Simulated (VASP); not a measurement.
Input of a VASP 6.6.1 run:

INCAR

```
  PREC = Accurate
  ENCUT = 520
  EDIFF = 1E-6
  ISMEAR = -1
  SIGMA = 0.05
  LREAL = False
  LASPH = True
  NELM = 80
  ALGO = Normal
  ISIF = 2
  LWAVE = False
  LCHARG = True
  GGA = CA
  LELF = True
  LVHAR = True
  NBANDS = 17
```

The input KPOINTS:

```
regular mesh
0
Gamma
  13 13 8
```

Contents of POSCAR:

```
Ni
1.0
   -1.3837154700      1.3837154700      1.3837154700
    1.3837154700     -1.3837154700      1.3837154700
    2.7674309400      2.7674309400      0.0000000000
Ni
2
Direct
    0.0000000000      0.0000000000      0.0000000000
    0.5000000000      0.5000000000      0.5000000000
```

Potentials or basis: VASP PAW LDA potentials, release 64 (Ni).

Run with:

```bash
$ cat potpaw_LDA.64/Ni/POTCAR > POTCAR
$ mpirun -np 1 vasp_std > vasp.out
```

Question: Predict the pressure.

Answer: -11.9 GPa.

Question: What does it give for the band gap on the k mesh?

Answer: Zero (bands 10 and 11 overlap by 0.85 eV).

Caveat: the cell stands under tension; the run has no spin polarisation. Spin polarisation is off, so any magnetic state and its effect on volume and gap are missing.

The LDA single point behind this (2 atoms in its input) took 28 s on one MPI rank of Intel Xeon 6975P-C (Granite Rapids). The host was shared with other jobs, which can slow a run.
